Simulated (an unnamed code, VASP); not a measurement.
## ZnSe: VASP beside the unnamed code

INCAR

```
ALGO = Normal
EDIFF = 1E-6
ENCUT = 500
GGA = CA
GGA_COMPAT = F
ISIF = 2
ISMEAR = 0
LASPH = T
LCHARG = T
LORBIT = 11
LORBMOM = T
LREAL = F
LSORBIT = T
LVHAR = T
LWAVE = F
MAGMOM = 0 0 0 0 0 0
NBANDS = 30
NELM = 200
PREC = Accurate
SIGMA = 0.01
```

The input KPOINTS:

```
k-points
0
Gamma
  8 8 8
```

The input POSCAR:

```
ZnSe
1.0
    0.0000000000      2.7837585820      2.7837585820
    2.7837585820      0.0000000000      2.7837585820
    2.7837585820      2.7837585820      0.0000000000
Zn Se
1 1
Direct
    0.0017961328      0.0017961328      0.0017961328
    0.7500000000      0.7500000000      0.7500000000
```

Input for the unnamed code:

```yaml
crystal:
  lattice:
    - [0.0, 2.78375858201, 2.78375858201]
    - [2.78375858201, 0.0, 2.78375858201]
    - [2.78375858201, 2.78375858201, 0.0]
  atoms:
    - { symbol: Zn, position: [0.001796132765, 0.001796132765, 0.001796132765] }
    - { symbol: Se, position: [0.75, 0.75, 0.75] }
kpoints:
  mp_grid: { grid: [8, 8, 8] }
scf:
  occupations: { method: fixed }
  convergence: { dr2_threshold: 1.0e-10 }
hamiltonian:
  xc: lda
  pseudopotentials: { kind: paw_fr }
magnetization:
  noncollinear: true
  spin_orbit: true
output:
  forces: true
  stress: true
  eigenstates:
    kpoints:
      - [0.0, 0.0, 0.0]
      - [0.5, 0.5, 0.0]
      - [0.5, 0.0, 0.5]
      - [0.0, 0.5, 0.5]
      - [0.0, 0.5, 0.0]
      - [0.5, 0.0, 0.0]
      - [0.0, 0.0, 0.5]
      - [0.5, 0.5, 0.5]
  eigenvalues: true
```

Change from the starting cell: atom 1 moved by [0.01, 0.01, 0.01] A, PAW files.

Alike in both runs: task single point; functional LDA; k mesh 8 × 8 × 8; non-collinear spin, spin-orbit coupling.

|  | VASP | unnamed code |
| --- | --- | --- |
| version | VASP 6.6.1 | unnamed code |
| potentials or method | VASP PAW LDA potentials, release 64 (Zn, Se) | PAW with the unnamed code's default frozen-core files, fully relativistic files with spin-orbit coupling |
| plane-wave cutoff (eV) | 500 | 420 |
| occupations | gaussian, width 0.01 eV | fixed |
| valence electrons in the cell | 18 | 28 |

```tsv
	VASP	unnamed code	unnamed code less VASP
pressure (GPa)	0.4	0.0	-0.40
traceless stress, the component that is largest in VASP (GPa)	-0.23	-0.23	+0.008
rms of the force components (eV/Å)	0.061	0.060	-0.0009
```

LDA's correlation is that of Perdew and Zunger in VASP and of Perdew and Wang (1992) in the unnamed code. Atom by atom the forces differ by 0.001 eV/Å (rms over components). VASP's potentials hold 18 valence electrons a cell and the unnamed code's 28, so a difference there can come from the potentials and not from the codes.

Time and hardware:

- unnamed code: 37 s of wall time on 1 thread of an Arm Neoverse V1, started by `dft run input.yaml --threads 1 --pin off --max-ram 3072MiB --backend cpu --events-out ev --progress --plain --runs-dir out`.

Each run was timed once on a host shared with other jobs, which can slow it. A run may also have computed things that aren't shown. The unnamed code was a development build.
